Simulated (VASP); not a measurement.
A run of VASP 6.6.1 is set up as follows.

INCAR

```
  PREC = Accurate
  ENCUT = 520
  EDIFF = 1E-6
  ISMEAR = -1
  SIGMA = 0.08
  LREAL = False
  LASPH = True
  NELM = 60
  ALGO = Normal
  ISIF = 2
  LWAVE = False
  LCHARG = False
  GGA = CA
  NBANDS = 32
```

The input KPOINTS:

```
regular mesh
0
Gamma
  13 13 1
```

POSCAR

```
HfN
1.0
    3.1594338975      0.0000000000      0.0000000000
    0.0000000000      3.1594338975      0.0000000000
    0.0000000000      0.0000000000     20.4681000000
Hf N
3 3
Direct
    0.2500000000      0.2500000000      0.3967978346
    0.7500000000      0.7500000000      0.4999999967
    0.2500000000      0.2500000000      0.6032021721
    0.7500000000      0.7500000000      0.3870498990
    0.2500000000      0.2500000000      0.5000000025
    0.7500000000      0.7500000000      0.6129500951
```

Potentials or basis: VASP PAW LDA potentials, release 64 (Hf_pv, N).

Run with:

```bash
$ cat potpaw_LDA.64/Hf_pv/POTCAR potpaw_LDA.64/N/POTCAR > POTCAR
$ mpirun -np 1 vasp_std > vasp.out
```

**Question.** Predict the band gap on the k mesh.

**Answer.** Zero (an odd number of electrons rules out a gap without spin polarisation).

**Question.** Estimate the largest force.

**Answer.** 0.047 eV/Å.

Forces on the atoms (eV/Å):
```
Hf   0.000  0.000  0.024
Hf   0.000  0.000  0.000
Hf   0.000  0.000 -0.024
N    0.000  0.000  0.047
N    0.000  0.000  0.000
N    0.000  0.000 -0.047
```

Caveat: there is no dipole correction, which matters where the two faces differ; spin-orbit coupling is left out, which moves the levels of the heavy elements.

Run time: the LDA single point behind this (6 atoms in its input) took 3.6 min of wall time on one MPI rank of Intel Xeon Platinum 8488C (Sapphire Rapids). The host was shared, so the time is rough.
